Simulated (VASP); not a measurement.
# Al (P6/mmm) in VASP: a series of runs, part 2 of 2

VASP 6.6.1. Earlier steps stand in the parts before.

## 5. Single point, r2SCAN (15.84 Å³/atom)

This run uses another cell than the first one, of 15.84 Å³/atom.

Contents of POSCAR:

```
Al
1.0
    4.4559165805      0.0000000000      0.0000000000
   -2.2279582903      3.8589369559      0.0000000000
    0.0000000000      0.0000000000      2.7634806234
Al
3
Direct
    1.0000000000      1.0000000000      0.0000000000
    0.3333333333      0.6666666667      0.5000000000
    0.6666666667      0.3333333333      0.5000000000
```

Contents of INCAR.step1:

```
SYSTEM = Al
PREC     = Accurate       ! precision mode
ENCUT    = 520            ! plane-wave cutoff, eV
ISMEAR   = -1             ! smearing method
SIGMA    = 0.1            ! smearing width, eV
LREAL    = .False.        ! projectors in reciprocal space
LASPH    = .True.         ! aspherical terms in the spheres
NELM     = 60             ! most SCF steps
NBANDS   = 12             ! bands
GGA      = PE             ! functional
ALGO     = Normal         ! electronic algorithm
EDIFF    = 1E-4           ! SCF threshold, eV
LWAVE    = .True.         ! write WAVECAR
LCHARG   = .False.        ! write CHGCAR
```

Contents of INCAR.step2:

```
SYSTEM = Al
PREC     = Accurate       ! precision mode
ENCUT    = 520            ! plane-wave cutoff, eV
EDIFF    = 1E-7           ! SCF threshold, eV
ISMEAR   = -1             ! smearing method
SIGMA    = 0.1            ! smearing width, eV
LREAL    = .False.        ! projectors in reciprocal space
LASPH    = .True.         ! aspherical terms in the spheres
NELM     = 60             ! most SCF steps
ALGO     = Normal         ! electronic algorithm
ISIF     = 2              ! what is computed and relaxed
LWAVE    = .False.        ! write WAVECAR
LCHARG   = .False.        ! write CHGCAR
METAGGA  = R2SCAN         ! meta-GGA
LMIXTAU  = .True.       
NBANDS   = 12             ! bands
ISTART   = 1
```

Contents of KPOINTS:

```
regular mesh
0
Gamma
  9 9 13
  0 0 0
```

Potentials or basis: VASP PAW PBE potentials, release 64 (Al).

Command:

```
> cat potpaw_PBE.64/Al/POTCAR > POTCAR
> cp INCAR.step1 INCAR
> mpirun -np 1 vasp_std > vasp.out
> cp INCAR.step2 INCAR
> mpirun -np 1 vasp_std > vasp.out
```

OUTCAR:

```text
SYSTEM = Al
   PREC = Accurate
   ENCUT = 520
   EDIFF = 1E-7
   ISMEAR = -1
   LREAL = .False.
   LASPH = .True.
   NELM = 60
   ISIF = 2
   METAGGA = R2SCAN
   ISTART = 1

 ion  position               nearest neighbor table
   1  0.000  0.000  0.000-   2 2.92   3 2.92   2 2.92   3 2.92   3 2.92   3 2.92   2 2.92   2 2.92
                             3 2.92   3 2.92   2 2.92   2 2.92
   2  0.333  0.667  0.500-   3 2.57   3 2.57   3 2.57   1 2.92   1 2.92   1 2.92   1 2.92   1 2.92
                             1 2.92
   3  0.667  0.333  0.500-   2 2.57   2 2.57   2 2.57   1 2.92   1 2.92   1 2.92   1 2.92   1 2.92
[... 560 lines left out ...]
  Direction    XX          YY          ZZ          XY          YZ          ZX
  --------------------------------------------------------------------------------------
  -------------------------------------------------------------------------------------
  Total        1.2922371      1.2922371      0.2526760     -0.0000000      0.0000000     -0.0000000
  in kB       43.5704082     43.5704082      8.5194859     -0.0000000      0.0000000     -0.0000000
  external PRESSURE =      31.8867674 kB  Pullay stress =       0.0000000 kB

 VOLUME and BASIS-vectors are now :
 -----------------------------------------------------------------------------
  energy-cutoff  :      520.00
  volume of cell :       47.52
      direct lattice vectors                 reciprocal lattice vectors
     4.455916581  0.000000000  0.000000000     0.224420718  0.129569362  0.000000000
    -2.227958290  3.858936956  0.000000000     0.000000000  0.259138724  0.000000000
     0.000000000  0.000000000  2.763480623     0.000000000  0.000000000  0.361862497

 POSITION                                       TOTAL-FORCE (eV/Angst)
 -----------------------------------------------------------------------------------
      0.00000      0.00000      0.00000         0.000000      0.000000     -0.000000
     -0.00000      2.57262      1.38174        -0.000000     -0.000000     -0.000000
      2.22796      1.28631      1.38174         0.000000      0.000000      0.000000
 -----------------------------------------------------------------------------------
    total drift:                               -0.000000     -0.000000     -0.000000

  FREE ENERGIE OF THE ION-ELECTRON SYSTEM (eV)
  ---------------------------------------------------
  free  energy   TOTEN  =       -19.7779398003 eV

  energy  without entropy=      -19.7389757405  energy(sigma->0) =      -19.75845777
```

OUTCAR.step1:

```text
SYSTEM = Al
   PREC = Accurate
   ENCUT = 520
   ISMEAR = -1
   LREAL = .False.
   LASPH = .True.
   NELM = 60
[... 587 lines left out ...]
      0.00000      0.00000      0.00000        -0.000000      0.000000      0.000000
     -0.00000      2.57262      1.38174         0.000000     -0.000000      0.000000
      2.22796      1.28631      1.38174        -0.000000      0.000000      0.000000
 -----------------------------------------------------------------------------------
    total drift:                               -0.000000      0.000000      0.000000

  FREE ENERGIE OF THE ION-ELECTRON SYSTEM (eV)
  ---------------------------------------------------
  free  energy   TOTEN  =       -10.8224750538 eV

  energy  without entropy=      -10.7788113448  energy(sigma->0) =      -10.80064320
```

It took 3.7 min on 1 thread of Intel Xeon 8259CL, shared host; peak memory 0.19 GiB.

What came out:

| Item | Value |
| --- | --- |
| Free energy | -19.7779 eV |
| Pressure | 3.2 GPa |
| Band gap on the k mesh | zero (an odd number of electrons rules out a gap without spin polarisation) |

Caveat: the cell stands under pressure; the PAW data sets were made with another functional, which shifts forces and pressure a little.

## 6. Summary

| cell | k mesh | gap on the mesh (eV) | pressure (GPa) |
| --- | --- | --- | --- |
| a = 4.517, b = 4.517, c = 2.801 Å, angles 90.0, 90.0, 120.0°, 3 atoms | 8 × 8 × 11 | none | -0.3 |
| a = 4.329, b = 4.329, c = 2.684 Å, angles 90.0, 90.0, 120.0°, 3 atoms | 9 × 9 × 13 | none | 13.2 |
| a = 4.393, b = 4.393, c = 2.725 Å, angles 90.0, 90.0, 120.0°, 3 atoms | 9 × 9 × 13 | none | 7.6 |
| a = 4.456, b = 4.456, c = 2.763 Å, angles 90.0, 90.0, 120.0°, 3 atoms | 9 × 9 × 13 | none | 3.2 |

Alike in all rows: task single point; level r2SCAN; potentials or basis VASP PAW PBE potentials, release 64 (Al); no spin polarisation; cutoff (eV) 520; smearing fermi-dirac 0.1 eV.

Caveats: the PAW data sets were made with another functional, which shifts forces and pressure a little; the cell stands under pressure (at least some runs).

Total energies depend on the potentials used, so only differences within one code and one set of settings carry meaning.
